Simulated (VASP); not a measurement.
Input of a VASP 6.6.1 run:

INCAR

```
SYSTEM = Cs
  ALGO = Normal
  EDIFF = 1E-6
  ENCUT = 520
  GGA = RP
  ISIF = 2
  ISMEAR = -1
  LASPH = .TRUE.
  LCHARG = .FALSE.
  LREAL = .FALSE.
  LWAVE = .FALSE.
  NBANDS = 20
  NELM = 100
  PREC = Accurate
  SIGMA = 0.1
```

The input KPOINTS:

```
k-points
0
G
  5 5 7
  0 0 0
```

POSCAR

```
Cs
1.0
    9.1268086770      0.0000000000      0.0000000000
   -4.5634043385      7.9040481697      0.0000000000
    0.0000000000      0.0000000000      5.4855412131
Cs
3
Direct
    0.0000000000      0.0000000000      0.0000000000
    0.3333333333      0.6666666667      0.5000000000
    0.6666666667      0.3333333333      0.5000000000
```

Potentials or basis: VASP PAW PBE potentials, release 64 (Cs_sv).

The run is started by

```bash
$ cat potpaw_PBE.64/Cs_sv/POTCAR > POTCAR
$ mpirun -np 1 vasp_std > vasp.out
```

What does it give for the pressure?

0.0 GPa.

What does it give for the band gap on the k mesh?

Zero (an odd number of electrons rules out a gap without spin polarisation).

Caveat: the PAW data sets were made with another functional, which shifts forces and pressure a little; spin-orbit coupling is left out, which moves the levels of the heavy elements.

Timing: the RPBE single point behind this (3 atoms in its input) needed 94 s of wall time on one MPI rank of Intel Xeon Platinum 8488C (Sapphire Rapids). The host was shared with other jobs.
